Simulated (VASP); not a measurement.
# Li: elastic constants with PBEsol

Li:

```xyz
1
Lattice="-1.7547 1.7547 1.7547 1.7547 -1.7547 1.7547 1.7547 1.7547 -1.7547" Properties=species:S:1:pos:R:3 pbc="T T T"
Li    0.0000    0.0000    0.0000
```

| Property | Result |
| --- | --- |
| Program | VASP 6.6.1 |
| Task | elastic constants |
| Functional | PBEsol |
| Potentials or basis | VASP PAW PBE potentials, release 64 (Li_sv) |
| Cutoff | 600 eV |
| k mesh | 8 × 8 × 8 |
| Occupations | fermi-dirac, width 0.05 eV |
| Spin | no spin polarisation |
| Dipole correction | no |
| Ions in elastic constants | relaxed |
| Further INCAR settings | ALGO = Normal; EDIFF = 1e-08; IBRION = 6; POTIM = 0.015; NSW = 1; ISIF = 3 |

```yaml
Elastic_constants_C11_C12_C44: 5, 13, -8 GPa
Voigt_bulk_modulus: 10 GPa
```

Elastic tensor in Voigt notation (GPa, in the Cartesian axes of the cell as first typed):
```
 5 13 13  0  0  0
13  5 13  0  0  0
13 13  5  0  0  0
 0  0  0 -8  0  0
 0  0  0  0 -8  0
 0  0  0  0  0 -8
```

Clamped-ion elastic tensor (GPa):
```
 5 13 13  0  0  0
13  5 13  0  0  0
13 13  5  0  0  0
 0  0  0 -8  0  0
 0  0  0  0 -8  0
 0  0  0  0  0 -8
```

It took 53 s on 1 thread of Intel Xeon 6975P-C, on a shared host, peak memory 0.16 GiB.

On the elastic constants: the cell is under a tension of 0.87 GPa (a pressure of −0.87 GPa), the mean of the first three numbers on OUTCAR's first "in kB" line. By convention, VASP's IBRION = 6 tables give the curvature of the energy in logarithmic strain, while the moduli and stability follow from the slopes of stress against strain. In a stressed cell the two differ by the pressure in the nine constants of the upper-left block (C11, C12, …, C33). So 0.87 GPa was taken from those nine, and the others, such as C44, are unchanged. That makes C11 5 GPa in place of 6, and the Voigt bulk modulus 10 GPa in place of 11.

Caveat: the cutoff is under 1.25 times the usual one of these potentials, so pressure, stress and relaxed cells hold a basis-set (Pulay) error; the elastic tensor has a negative eigenvalue, so either the cell is unstable as it stands or the mesh is too thin; the PAW data sets were made with another functional, which shifts forces and pressure a little.
